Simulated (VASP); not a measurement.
# RaTe (Fm-3m) in VASP: further runs

The runs below take RaTe through single point, with PBE.

Program: VASP 6.6.1. These are calculated values, not measurements. Logs are shortened: lines on timing, memory, paths and dates and some standing lists are left out, and cuts for length are marked.

### 1 The cell of the first run

Symmetry: Fm-3m, No. 225, cubic system. Conventional cell: a = 7.755 Å, b = 7.755 Å, c = 7.755 Å, α = 90.00°, β = 90.00°, γ = 90.00°. Ra (site symmetry m-3m) has 6 Te at 3.88 Å within 5.1 Å. Te (site symmetry m-3m) has 6 Ra at 3.88 Å within 5.1 Å.

### 2 Single point, PBE (58.30 Å³/atom)

Input file INCAR:

```
PREC     = Accurate       # precision mode
ENCUT    = 500            # plane-wave cutoff, eV
EDIFF    = 1E-6           # SCF threshold, eV
ISMEAR   = 0              # smearing method
SIGMA    = 0.05           # smearing width, eV
LREAL    = False          # projectors in reciprocal space
LASPH    = True           # aspherical terms in the spheres
NELM     = 120            # most SCF steps
ALGO     = Normal         # electronic algorithm
ISIF     = 2              # what is computed and relaxed
LWAVE    = False          # write WAVECAR
LCHARG   = False          # write CHGCAR
GGA      = PE             # functional
NBANDS   = 15             # bands
GGA_COMPAT= False
```

Input file KPOINTS:

```
Automatic mesh
0
Gamma
  4 4 4
```

Input file POSCAR:

```
RaTe
1.0
    0.0000000000      3.8775302016      3.8775302016
    3.8775302016      0.0000000000      3.8775302016
    3.8775302016      3.8775302016      0.0000000000
Ra Te
1 1
Direct
    0.5000000000      0.5000000000      0.5000000000
    0.0000000000      0.0000000000      0.0000000000
```

Potentials or basis: VASP PAW PBE potentials, release 64 (Ra_sv, Te).

Run with:

```console
$ cat potpaw_PBE.64/Ra_sv/POTCAR potpaw_PBE.64/Te/POTCAR > POTCAR
$ mpirun -np 1 vasp_std > vasp.out
```

OUTCAR:

```text
PREC = Accurate
   ENCUT = 500
   EDIFF = 1E-6
   ISMEAR = 0
   LREAL = False
   LASPH = True
   NELM = 120
   ISIF = 2
   GGA = PE

 ion  position               nearest neighbor table
   1  0.500  0.500  0.500-
   2  0.000  0.000  0.000-

  LATTYP: Found a face centered cubic cell.
 ALAT       =     7.7550604032

  Lattice vectors:

 A1 = (   0.0000000000,   3.8775302016,   3.8775302016)
 A2 = (   3.8775302016,   0.0000000000,   3.8775302016)
 A3 = (   3.8775302016,   3.8775302016,   0.0000000000)

Analysis of symmetry for initial positions (statically):
=====================================================================
 Subroutine PRICEL returns:
 Original cell was already a primitive cell.

 Routine SETGRP: Setting up the symmetry group for a
 face centered cubic supercell.

 Subroutine GETGRP returns: Found 48 space group operations
 (whereof 48 operations were pure point group operations)
 out of a pool of 48 trial point group operations.

The static configuration has the point symmetry O_h .

Analysis of symmetry for dynamics (positions and initial velocities):
=====================================================================
 Subroutine PRICEL returns:
 Original cell was already a primitive cell.

 Routine SETGRP: Setting up the symmetry group for a
 face centered cubic supercell.

 Subroutine GETGRP returns: Found 48 space group operations
 (whereof 48 operations were pure point group operations)
 out of a pool of 48 trial point group operations.

The dynamic configuration has the point symmetry O_h .

 Subroutine INISYM returns: Found 48 space group operations
 (whereof 48 operations are pure point group operations),
 and found     1 'primitive' translations

----------------------------------------------------------------------------------------

                                     Primitive cell

  volume of cell :     116.5992

  direct lattice vectors                    reciprocal lattice vectors
     0.000000000  3.877530202  3.877530202    -0.128948061  0.128948061  0.128948061
     3.877530202  0.000000000  3.877530202     0.128948061 -0.128948061  0.128948061
     3.877530202  3.877530202  0.000000000     0.128948061  0.128948061 -0.128948061

  length of vectors
     5.483655800  5.483655800  5.483655800     0.223344593  0.223344593  0.223344593

  position of ions in fractional coordinates (direct lattice)
     0.500000000  0.500000000  0.500000000
     0.000000000  0.000000000  0.000000000

  ion indices of the primitive-cell ions
   primitive index   ion index
                 1           1
                 2           2

----------------------------------------------------------------------------------------

 KPOINTS: Automatic mesh

Automatic generation of k-mesh.
 Grid dimensions read from file:
 generate k-points for:    4    4    4

 Generating k-lattice:

  Cartesian coordinates                     Fractional coordinates (reciprocal lattice)
    -0.032237015  0.032237015  0.032237015     0.250000000  0.000000000  0.000000000
     0.032237015 -0.032237015  0.032237015     0.000000000  0.250000000  0.000000000
     0.032237015  0.032237015 -0.032237015     0.000000000  0.000000000  0.250000000

  Length of vectors
     0.055836148  0.055836148  0.055836148

  Shift w.r.t. Gamma in fractional coordinates (k-lattice)
     0.000000000  0.000000000  0.000000000

 Subroutine IBZKPT returns following result:
 ===========================================

 Found      8 irreducible k-points:

 Following reciprocal coordinates:
            Coordinates               Weight
  0.000000  0.000000  0.000000      1.000000
  0.250000  0.000000  0.000000      8.000000
  0.500000  0.000000  0.000000      4.000000
  0.250000  0.250000  0.000000      6.000000
  0.500000  0.250000  0.000000     24.000000
 -0.250000  0.250000  0.000000     12.000000
  0.500000  0.500000  0.000000      3.000000
 -0.250000  0.500000  0.250000      6.000000
   k-points           NKPTS =      8   k-points in BZ     NKDIM =      8   number of bands    NBANDS=     15
   number of dos      NEDOS =    301   number of ions     NIONS =      2
   total plane-waves  NPLWV =  64000
   dimension x,y,z NGX =    40 NGY =   40 NGZ =   40
   dimension x,y,z NGXF=    80 NGYF=   80 NGZF=   80
   ions per type =               1   1
   NGX,Y,Z   is equivalent  to a cutoff of  12.13, 12.13, 12.13 a.u.
   NGXF,Y,Z  is equivalent  to a cutoff of  24.25, 24.25, 24.25 a.u.
 SYSTEM =  unknown system
   PREC   = accura    normal or accurate (medium, high low for compatibility)
   ISTART =      0    job   : 0-new  1-cont  2-samecut
   ICHARG =      2    charge: 1-file 2-atom 10-const
   ISPIN  =      1    spin polarized calculation?
   LNONCOLLINEAR =      F non collinear calculations
   LSORBIT =      F    spin-orbit coupling
   LASPH  =      T    aspherical Exc in radial PAW
   ENCUT  =  500.0 eV  36.75 Ry    6.06 a.u.  10.00 10.00 10.00*2*pi/ulx,y,z
   NELM   =    120;   NELMIN=  2; NELMDL= -5     # of ELM steps
   EDIFF  = 0.1E-05   stopping-criterion for ELM
   LREAL  =      F    real-space projection
   EDIFFG = 0.1E-04   stopping-criterion for IOM
   NSW    =      0    number of steps for IOM
   IBRION =     -1    ionic relax: 0-MD 1-quasi-New 2-CG
   NFREE  =      0    steps in history (QN), initial steepest desc. (CG)
   ISIF   =      2    stress and relaxation
   ISYM   =      2    0-nonsym 1-usesym 2-fastsym
   POTIM  = 0.5000    time-step for ionic-motion
   TEBEG  =    0.0;   TEEND  =   0.0 temperature during run
   PSTRESS=    0.0 pullay stress
   NELECT =      16.0000    total number of electrons
   NUPDOWN=      -1.0000    fix difference up-down
   EMIN   =  10.00;   EMAX   =-10.00  energy-range for DOS
[... 5 lines left out ...]
     AMIX     =   0.40;   BMIX     =  1.00
     AMIX_MAG =   1.60;   BMIX_MAG =  1.00
  volume/ion in A,a.u.               =      58.30       393.43
  Fermi-wavevector in a.u.,A,eV,Ry     =   0.844403  1.595690  9.701172  0.713016
  Thomas-Fermi vector in A             =   1.959425
   LORBIT       =      0    0 simple, 1 ext, 2 COOP (PROOUT), +10 PAW based schemes
   GGA     = PE    functional components
   LHFCALC =     F    Hartree Fock is set to
   AEXX    =    0.0000 exact exchange contribution
   IVDW    =     0    specifies the selected vdW correction
   LEPSILON=     F    determine dielectric tensor
   LRPA    =     F    only Hartree local field effects (RPA)
 non-spin polarized calculation
 Gauss-broadening in eV      SIGMA  =   0.05
  energy-cutoff  :      500.00
  volume of cell :      116.60
 maximum number of plane-waves:      2996
   NGX = 19   NGY = 19   NGZ = 19

 number of electron      15.9999998 magnetization

 Free energy of the ion-electron system (eV)
  ---------------------------------------------------
  ext. energy  EPLUGINS =         0.00000000
  ---------------------------------------------------
  free energy    TOTEN  =        -7.59404014 eV

  energy without entropy =       -7.59404014  energy(sigma->0) =       -7.59404014

 E-fermi :   1.6313     XC(G=0):  -7.3371

 val. band max:        1.4189253532   @ k =   0.0000   0.0000   0.0000
 cond. band min:       3.1214682696   @ k =   0.0000   0.0000   0.0000
 fundamental gap:      1.7025429164
 Fermi energy:         1.6312844352

 k-point     1 :       0.0000    0.0000    0.0000
  band No.  band energies     occupation
      1     -28.1052      2.00000
      2      -9.7268      2.00000
      3      -9.7268      2.00000
      4      -9.7268      2.00000
      5      -7.5691      2.00000
      6       1.4189      2.00000
      7       1.4189      2.00000
      8       1.4189      2.00000
      9       3.1215      0.00000
     10       4.7158      0.00000
     11       4.7158      0.00000
     12       4.7158      0.00000
     13       5.2577      0.00000
     14       5.2577      0.00000
     15       7.4871      0.00000

 k-point     2 :       0.2500    0.0000    0.0000
  band No.  band energies     occupation
      1     -28.1042      2.00000
      2      -9.8412      2.00000
      3      -9.7309      2.00000
      4      -9.7309      2.00000
      5      -7.3838      2.00000
      6       0.4105      2.00000
      7       1.0682      2.00000
      8       1.0682      2.00000
      9       4.3887      0.00000
     10       5.1664      0.00000
     11       5.2736      0.00000
     12       5.2736      0.00000
     13       6.2688      0.00000
     14       6.2688      0.00000
     15       8.4968      0.00000

 k-point     3 :       0.5000    0.0000    0.0000
  band No.  band energies     occupation
      1     -28.1033      2.00000
      2      -9.9420      2.00000
      3      -9.7351      2.00000
      4      -9.7351      2.00000
      5      -7.2087      2.00000
      6      -0.1771      2.00000
      7       0.7952      2.00000
      8       0.7952      2.00000
      9       5.2903      0.00000
     10       5.9465      0.00000
     11       6.3347      0.00000
     12       6.3347      0.00000
     13       7.4789      0.00000
     14       7.4789      0.00000
     15       7.7744      0.00000
[... 55 lines left out ...]
 k-point     7 :       0.5000    0.5000    0.0000
  band No.  band energies     occupation
      1     -28.1026      2.00000
      2      -9.8313      2.00000
      3      -9.7693      2.00000
      4      -9.7693      2.00000
      5      -7.4499      2.00000
      6       0.6906      2.00000
      7       1.1759      2.00000
      8       1.1759      2.00000
      9       3.5561      0.00000
     10       4.7010      0.00000
     11       6.0184      0.00000
     12       6.4654      0.00000
     13       7.1297      0.00000
     14       7.1297      0.00000
     15       7.6596      0.00000

 k-point     8 :      -0.2500    0.5000    0.2500
  band No.  band energies     occupation
      1     -28.1026      2.00000
      2      -9.8035      2.00000
      3      -9.8003      2.00000
      4      -9.8003      2.00000
      5      -7.3563      2.00000
      6       0.5663      2.00000
      7       0.8469      2.00000
      8       0.8469      2.00000
      9       4.9867      0.00000
     10       4.9867      0.00000
     11       5.4142      0.00000
     12       6.1446      0.00000
     13       7.1418      0.00000
     14       8.1618      0.00000
     15       8.5205      0.00000

------------------------ aborting loop because EDIFF is reached ----------------------------------------

  FORCE on cell =-STRESS in cart. coord.  units (eV):
  Direction    XX          YY          ZZ          XY          YZ          ZX
  --------------------------------------------------------------------------------------
  -------------------------------------------------------------------------------------
  Total       -2.4396938     -2.4396938     -2.4396938     -0.0000000      0.0000000     -0.0000000
  in kB      -33.5235762    -33.5235762    -33.5235762     -0.0000000      0.0000000     -0.0000000
  external PRESSURE =     -33.5235762 kB  Pullay stress =       0.0000000 kB

 VOLUME and BASIS-vectors are now :
 -----------------------------------------------------------------------------
  energy-cutoff  :      500.00
  volume of cell :      116.60
      direct lattice vectors                 reciprocal lattice vectors
     0.000000000  3.877530202  3.877530202    -0.128948061  0.128948061  0.128948061
     3.877530202  0.000000000  3.877530202     0.128948061 -0.128948061  0.128948061
     3.877530202  3.877530202  0.000000000     0.128948061  0.128948061 -0.128948061

 POSITION                                       TOTAL-FORCE (eV/Angst)
 -----------------------------------------------------------------------------------
      3.87753      3.87753      3.87753        -0.000000     -0.000000      0.000000
      0.00000      0.00000      0.00000         0.000000      0.000000     -0.000000
 -----------------------------------------------------------------------------------
    total drift:                                0.000000     -0.000000      0.000000

  FREE ENERGIE OF THE ION-ELECTRON SYSTEM (eV)
  ---------------------------------------------------
  free  energy   TOTEN  =        -7.5940401435 eV

  energy  without entropy=       -7.5940401435  energy(sigma->0) =       -7.59404014
```

Wall time 24 s (1 thread of Intel Xeon Platinum 8259CL at 2.50GHz (Skylake/Cascade Lake), shared host); peak memory 0.24 GiB.

Results:

```
Free energy            : -7.5940 eV
Pressure               : -3.4 GPa
Band gap on the k mesh : 1.70 eV
```

Levels at points of the mesh, in eV from the valence-band top:
| k point | band 4 | band 5 | band 6 | band 7 | band 8 | band 9 | band 10 | band 11 | band 12 | band 13 |
| --- | --- | --- | --- | --- | --- | --- | --- | --- | --- | --- |
| (0.00, 0.00, 0.00) | -11.15 | -8.99 | 0.00 | 0.00 | 0.00 | 1.70 | 3.30 | 3.30 | 3.30 | 3.84 |
| (0.50, 0.00, 0.00) | -11.15 | -8.63 | -1.60 | -0.62 | -0.62 | 3.87 | 4.53 | 4.92 | 4.92 | 6.06 |
| (0.50, 0.50, 0.00) | -11.19 | -8.87 | -0.73 | -0.24 | -0.24 | 2.14 | 3.28 | 4.60 | 5.05 | 5.71 |

Caveat: the cell stands under tension; spin-orbit coupling is left out, which moves the levels of the heavy elements. A k mesh can miss the band edges.

(Continued in part 2 of 3.)
